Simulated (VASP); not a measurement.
TaN, 4 atoms in the cell. The structure is hexagonal, space group P6_3/mmc (No. 194). Conventional cell: a = 3.048 Å, b = 3.048 Å, c = 4.918 Å, α = 90.00°, β = 90.00°, γ = 120.00°. Ta (site symmetry -3m) has 6 N at 2.15 Å and 2 Ta at 2.46 Å within 2.8 Å. N (site symmetry -6m2) has 6 Ta at 2.15 Å within 2.8 Å. 

```yaml
Program: VASP 6.6.1
Task: single point
Functional: LDA
Potentials_or_basis: VASP PAW LDA potentials, release 64 (Ta_pv, N)
Cutoff: 600 eV
k_mesh: 7 × 7 × 4
Occupations: gaussian, width 0.05 eV
Spin: non-collinear spin, zero start, spin-orbit coupling
Starting_moments: "[[-0.0, 0.0, 0.0], [0.0, -0.0, 0.0], [-0.0, 0.0, 0.0], [-0.0, -0.0, -0.0]] μB"
Hubbard_terms: Ta d U = 4.0 eV
Dipole_correction: no
Further_INCAR_settings: ALGO = Normal; EDIFF = 1e-06; NBANDS = 46
```

Potentials or basis: VASP PAW LDA potentials, release 64 (Ta_pv, N).

Launch:

```console
$ cat potpaw_LDA.64/Ta_pv/POTCAR potpaw_LDA.64/N/POTCAR > POTCAR
$ mpirun -np 1 vasp_ncl > vasp.out
```

Hardware: 1 thread of Oxide Virtual Turin-like Processor, on a shared host.

Task: Estimate the wall time of this run.

Result: Wall time 110 s on 1 thread of Oxide Virtual Turin-like Processor (shared host), peak memory 0.22 GiB. Counts: scf iterations 14, k points 24.
